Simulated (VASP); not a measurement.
# TaSnH3 (Pm-3m) in VASP: single point with PBE

Aim: the single point of TaSnH3 with PBE.

All numbers are computed with VASP 6.6.1; they aren't measurements. Logs are shortened: lines on timing, memory, paths and dates and some standing lists are left out, and cuts for length are marked.

### Step 1. The cell of the first run

The structure is cubic, space group Pm-3m (No. 221). Conventional cell: a = 3.879 Å, b = 3.879 Å, c = 3.879 Å, α = 90.00°, β = 90.00°, γ = 90.00°. Sn (site symmetry m-3m) has 12 H at 2.74 Å and 8 Ta at 3.36 Å within 3.6 Å. Ta (site symmetry m-3m) has 6 H at 1.94 Å within 2.6 Å. Within 2.6 Å of H (site symmetry 4/mmm) lie 2 Ta at 1.94 Å.

### Step 2. Single point, PBE

File INCAR:

```
ALGO     = Normal         # electronic algorithm
EDIFF    = 1E-6           # SCF threshold, eV
ENCUT    = 500            # plane-wave cutoff, eV
GGA      = PE             # functional
GGA_COMPAT= False        
ISIF     = 2              # what is computed and relaxed
ISMEAR   = -1             # smearing method
LASPH    = True           # aspherical terms in the spheres
LCHARG   = True           # write CHGCAR
LELF     = True           # ELF
LREAL    = False          # projectors in reciprocal space
LVHAR    = True         
LWAVE    = False          # write WAVECAR
NBANDS   = 22             # bands
NELM     = 120            # most SCF steps
PREC     = Accurate       # precision mode
SIGMA    = 0.1338         # smearing width, eV
```

File KPOINTS:

```
k-points
0
Gamma
  9 9 9
```

File POSCAR:

```
TaSnH3
1.0
    3.8794880000      0.0000000000      0.0000000000
    0.0000000000      3.8794880000      0.0000000000
    0.0000000000      0.0000000000      3.8794880000
Sn Ta H
1 1 3
Direct
    0.0000000000      0.0000000000      0.0000000000
    0.5000000000      0.5000000000      0.5000000000
    0.0000000000      0.5000000000      0.5000000000
    0.5000000000      0.0000000000      0.5000000000
    0.5000000000      0.5000000000      0.0000000000
```

Potentials or basis: VASP PAW PBE potentials, release 64 (Sn_d, Ta_pv, H).

On the command line:

```bash
$ cat potpaw_PBE.64/Sn_d/POTCAR potpaw_PBE.64/Ta_pv/POTCAR potpaw_PBE.64/H/POTCAR > POTCAR
$ mpirun -np 1 vasp_std > vasp.out
```

OUTCAR:

```text
EDIFF = 1E-6
   ENCUT = 500
   GGA = PE
   ISIF = 2
   ISMEAR = -1
   LASPH = True
   LREAL = False
   NELM = 120
   PREC = Accurate

 ion  position               nearest neighbor table
   1  0.000  0.000  0.000-   2 3.36   2 3.36   2 3.36   2 3.36   2 3.36   2 3.36   2 3.36   2 3.36

   2  0.500  0.500  0.500-   3 1.94   4 1.94   5 1.94   5 1.94   4 1.94   3 1.94   1 3.36   1 3.36
                             1 3.36   1 3.36   1 3.36   1 3.36   1 3.36   1 3.36
   3  0.000  0.500  0.500-   2 1.94   2 1.94
   4  0.500  0.000  0.500-   2 1.94   2 1.94
   5  0.500  0.500  0.000-   2 1.94   2 1.94

  LATTYP: Found a simple cubic cell.
 ALAT       =     3.8794880000

  Lattice vectors:

 A1 = (   3.8794880000,   0.0000000000,   0.0000000000)
 A2 = (   0.0000000000,   3.8794880000,   0.0000000000)
 A3 = (   0.0000000000,   0.0000000000,   3.8794880000)

Analysis of symmetry for initial positions (statically):
=====================================================================
 Subroutine PRICEL returns:
 Original cell was already a primitive cell.

 Routine SETGRP: Setting up the symmetry group for a
 simple cubic supercell.

 Subroutine GETGRP returns: Found 48 space group operations
 (whereof 48 operations were pure point group operations)
 out of a pool of 48 trial point group operations.

The static configuration has the point symmetry O_h .

Analysis of symmetry for dynamics (positions and initial velocities):
=====================================================================
 Subroutine PRICEL returns:
 Original cell was already a primitive cell.

 Routine SETGRP: Setting up the symmetry group for a
 simple cubic supercell.

 Subroutine GETGRP returns: Found 48 space group operations
 (whereof 48 operations were pure point group operations)
 out of a pool of 48 trial point group operations.

The dynamic configuration has the point symmetry O_h .

 Subroutine INISYM returns: Found 48 space group operations
 (whereof 48 operations are pure point group operations),
 and found     1 'primitive' translations

----------------------------------------------------------------------------------------

                                     Primitive cell

  volume of cell :      58.3880

  direct lattice vectors                    reciprocal lattice vectors
     3.879488000  0.000000000  0.000000000     0.257765973  0.000000000  0.000000000
     0.000000000  3.879488000  0.000000000     0.000000000  0.257765973  0.000000000
     0.000000000  0.000000000  3.879488000     0.000000000  0.000000000  0.257765973

  length of vectors
     3.879488000  3.879488000  3.879488000     0.257765973  0.257765973  0.257765973

  position of ions in fractional coordinates (direct lattice)
     0.000000000  0.000000000  0.000000000
     0.500000000  0.500000000  0.500000000
     0.000000000  0.500000000  0.500000000
     0.500000000  0.000000000  0.500000000
     0.500000000  0.500000000  0.000000000

  ion indices of the primitive-cell ions
   primitive index   ion index
                 1           1
                 2           2
                 3           3
                 4           4
                 5           5

----------------------------------------------------------------------------------------

 KPOINTS: k-points

Automatic generation of k-mesh.
 Grid dimensions read from file:
 generate k-points for:    9    9    9

 Generating k-lattice:

  Cartesian coordinates                     Fractional coordinates (reciprocal lattice)
     0.028640664  0.000000000  0.000000000     0.111111111  0.000000000  0.000000000
     0.000000000  0.028640664  0.000000000     0.000000000  0.111111111  0.000000000
     0.000000000  0.000000000  0.028640664     0.000000000  0.000000000  0.111111111

  Length of vectors
     0.028640664  0.028640664  0.028640664

  Shift w.r.t. Gamma in fractional coordinates (k-lattice)
     0.000000000  0.000000000  0.000000000

 Subroutine IBZKPT returns following result:
 ===========================================

 Found     35 irreducible k-points:

 Following reciprocal coordinates:
            Coordinates               Weight
  0.000000  0.000000  0.000000      1.000000
  0.111111  0.000000  0.000000      6.000000
  0.222222  0.000000  0.000000      6.000000
  0.333333  0.000000  0.000000      6.000000
  0.444444  0.000000  0.000000      6.000000
  0.111111  0.111111  0.000000     12.000000
[... 16 lines left out ...]
  0.333333  0.333333  0.111111     24.000000
  0.444444  0.333333  0.111111     48.000000
 [... further k-points ...]
   k-points           NKPTS =     35   k-points in BZ     NKDIM =     35   number of bands    NBANDS=     22
   number of dos      NEDOS =    301   number of ions     NIONS =      5
   total plane-waves  NPLWV =  21952
   dimension x,y,z NGX =    28 NGY =   28 NGZ =   28
   dimension x,y,z NGXF=    56 NGYF=   56 NGZF=   56
   ions per type =               1   1   3
   NGX,Y,Z   is equivalent  to a cutoff of  12.00, 12.00, 12.00 a.u.
   NGXF,Y,Z  is equivalent  to a cutoff of  24.00, 24.00, 24.00 a.u.
 SYSTEM =  unknown system
   PREC   = accura    normal or accurate (medium, high low for compatibility)
   ISTART =      0    job   : 0-new  1-cont  2-samecut
   ICHARG =      2    charge: 1-file 2-atom 10-const
   ISPIN  =      1    spin polarized calculation?
   LNONCOLLINEAR =      F non collinear calculations
   LSORBIT =      F    spin-orbit coupling
   LASPH  =      T    aspherical Exc in radial PAW
   ENCUT  =  500.0 eV  36.75 Ry    6.06 a.u.   7.07  7.07  7.07*2*pi/ulx,y,z
   NELM   =    120;   NELMIN=  2; NELMDL= -5     # of ELM steps
   EDIFF  = 0.1E-05   stopping-criterion for ELM
   LREAL  =      F    real-space projection
   EDIFFG = 0.1E-04   stopping-criterion for IOM
   NSW    =      0    number of steps for IOM
   IBRION =     -1    ionic relax: 0-MD 1-quasi-New 2-CG
   NFREE  =      0    steps in history (QN), initial steepest desc. (CG)
   ISIF   =      2    stress and relaxation
   ISYM   =      2    0-nonsym 1-usesym 2-fastsym
   POTIM  = 0.5000    time-step for ionic-motion
   TEBEG  =    0.0;   TEEND  =   0.0 temperature during run
   PSTRESS=    0.0 pullay stress
   NELECT =      28.0000    total number of electrons
   NUPDOWN=      -1.0000    fix difference up-down
   EMIN   =  10.00;   EMAX   =-10.00  energy-range for DOS
   EFERMI =   0.00;   METHOD = LEGACY
   ISMEAR =    -1;   SIGMA  =   0.13  broadening in eV -4-tet -1-fermi 0-gaus
   EFERMI_NEDOS =   21; number of points for ismear=-14 and -15
   IALGO  =     38    algorithm
   IMIX   =      4    mixing-type and parameters
     AMIX     =   0.40;   BMIX     =  1.00
     AMIX_MAG =   1.60;   BMIX_MAG =  1.00
  volume/ion in A,a.u.               =      11.68        78.80
  Fermi-wavevector in a.u.,A,eV,Ry     =   1.281405  2.421504 22.340751  1.641999
  Thomas-Fermi vector in A             =   2.413777
   LORBIT       =      0    0 simple, 1 ext, 2 COOP (PROOUT), +10 PAW based schemes
   GGA     = PE    functional components
   LHFCALC =     F    Hartree Fock is set to
   AEXX    =    0.0000 exact exchange contribution
   IVDW    =     0    specifies the selected vdW correction
   LEPSILON=     F    determine dielectric tensor
   LRPA    =     F    only Hartree local field effects (RPA)
 non-spin polarized calculation
  energy-cutoff  :      500.00
  volume of cell :       58.39
 maximum number of plane-waves:      1503
   NGX = 15   NGY = 15   NGZ = 15

 number of electron      27.9999989 magnetization

 Free energy of the ion-electron system (eV)
  ---------------------------------------------------
  ext. energy  EPLUGINS =         0.00000000
  ---------------------------------------------------
  free energy    TOTEN  =       -24.24227938 eV

  energy without entropy =      -24.13348687  energy(sigma->0) =      -24.18788312

 E-fermi :   6.0146     XC(G=0): -10.8265

 val. band max:        5.9833500690   @ k =   0.4444   0.1111   0.1111
 cond. band min:       6.0230047623   @ k =   0.1111   0.0000   0.0000
 fundamental gap:      0.0396546933
 Fermi energy:         6.0146195419

 k-point     1 :       0.0000    0.0000    0.0000
  band No.  band energies     occupation
      1     -29.1900      2.00000
      2     -29.1900      2.00000
      3     -29.1900      2.00000
      4     -15.6026      2.00000
      5     -15.6026      2.00000
      6     -15.5670      2.00000
[... 14 lines left out ...]
     21      16.2827      0.00000
     22      16.2827      0.00000

 k-point     2 :       0.1111    0.0000    0.0000
  band No.  band energies     occupation
      1     -29.1967      2.00000
      2     -29.1897      2.00000
      3     -29.1897      2.00000
      4     -15.6021      2.00000
      5     -15.5981      2.00000
      6     -15.5681      2.00000
[... 14 lines left out ...]
     21      14.9631      0.00000
     22      15.5684      0.00000

 k-point     3 :       0.2222    0.0000    0.0000
  band No.  band energies     occupation
      1     -29.2134      2.00000
      2     -29.1889      2.00000
      3     -29.1889      2.00000
      4     -15.6010      2.00000
      5     -15.5867      2.00000
      6     -15.5709      2.00000
[... 14 lines left out ...]
     21      15.1092      0.00000
     22      15.1094      0.00000

 k-point     4 :       0.3333    0.0000    0.0000
  band No.  band energies     occupation
      1     -29.2324      2.00000
      2     -29.1880      2.00000
      3     -29.1880      2.00000
      4     -15.5998      2.00000
      5     -15.5742      2.00000
      6     -15.5742      2.00000
[... 14 lines left out ...]
     21      13.5881      0.00000
     22      13.5881      0.00000

 k-point     5 :       0.4444    0.0000    0.0000
  band No.  band energies     occupation
      1     -29.2447      2.00000
      2     -29.1875      2.00000
      3     -29.1875      2.00000
      4     -15.5990      2.00000
      5     -15.5763      2.00000
      6     -15.5763      2.00000
[... 417 lines left out ...]
 k-point    22 :       0.4444    0.2222    0.1111
  band No.  band energies     occupation
      1     -29.2428      2.00000
      2     -29.2101      2.00000
      3     -29.1928      2.00000
      4     -15.5852      2.00000
      5     -15.5846      2.00000
      6     -15.5787      2.00000
[... 14 lines left out ...]
     21      12.9804      0.00000
     22      13.9943      0.00000

 k-point    23 :       0.3333    0.3333    0.1111
  band No.  band energies     occupation
      1     -29.2296      2.00000
      2     -29.2292      2.00000
      3     -29.1924      2.00000
      4     -15.5872      2.00000
      5     -15.5812      2.00000
      6     -15.5767      2.00000
[... 14 lines left out ...]
     21      12.9967      0.00000
     22      15.0884      0.00000

 k-point    24 :       0.4444    0.3333    0.1111
  band No.  band energies     occupation
      1     -29.2416      2.00000
      2     -29.2287      2.00000
      3     -29.1918      2.00000
      4     -15.5909      2.00000
      5     -15.5793      2.00000
      6     -15.5790      2.00000
[... 14 lines left out ...]
     21      13.1350      0.00000
     22      15.1442      0.00000

 [... further k-points ...]
[... 5 lines left out ...]
  --------------------------------------------------------------------------------------
  -------------------------------------------------------------------------------------
  Total       -2.8485136     -2.8485136     -2.8485136      0.0000000     -0.0000000      0.0000000
  in kB      -78.1637947    -78.1637947    -78.1637947      0.0000000     -0.0000000      0.0000000
  external PRESSURE =     -78.1637947 kB  Pullay stress =       0.0000000 kB

 VOLUME and BASIS-vectors are now :
 -----------------------------------------------------------------------------
  energy-cutoff  :      500.00
  volume of cell :       58.39
      direct lattice vectors                 reciprocal lattice vectors
     3.879488000  0.000000000  0.000000000     0.257765973  0.000000000  0.000000000
     0.000000000  3.879488000  0.000000000     0.000000000  0.257765973  0.000000000
     0.000000000  0.000000000  3.879488000     0.000000000  0.000000000  0.257765973

 POSITION                                       TOTAL-FORCE (eV/Angst)
 -----------------------------------------------------------------------------------
      0.00000      0.00000      0.00000         0.000000      0.000000      0.000000
      1.93974      1.93974      1.93974         0.000000      0.000000      0.000000
      0.00000      1.93974      1.93974         0.000000      0.000000      0.000000
      1.93974      0.00000      1.93974         0.000000      0.000000      0.000000
      1.93974      1.93974      0.00000         0.000000      0.000000      0.000000
 -----------------------------------------------------------------------------------
    total drift:                               -0.000000      0.000000      0.000000

  FREE ENERGIE OF THE ION-ELECTRON SYSTEM (eV)
  ---------------------------------------------------
  free  energy   TOTEN  =       -24.2422793752 eV

  energy  without entropy=      -24.1334868666  energy(sigma->0) =      -24.18788312
```

It took 49 s on 1 thread of Intel Xeon 8481C, shared host; peak memory 0.18 GiB.

Results:

```yaml
Free_energy: -24.2423 eV
Pressure: -7.8 GPa
Band_gap_on_the_k_mesh: zero (bands 14 and 15 overlap by 3.48 eV)
```

Caveat: the cell stands under tension; spin-orbit coupling is left out, which moves the levels of the heavy elements.

The gap in the log of VASP goes by the Fermi energy; the results here count the filled bands.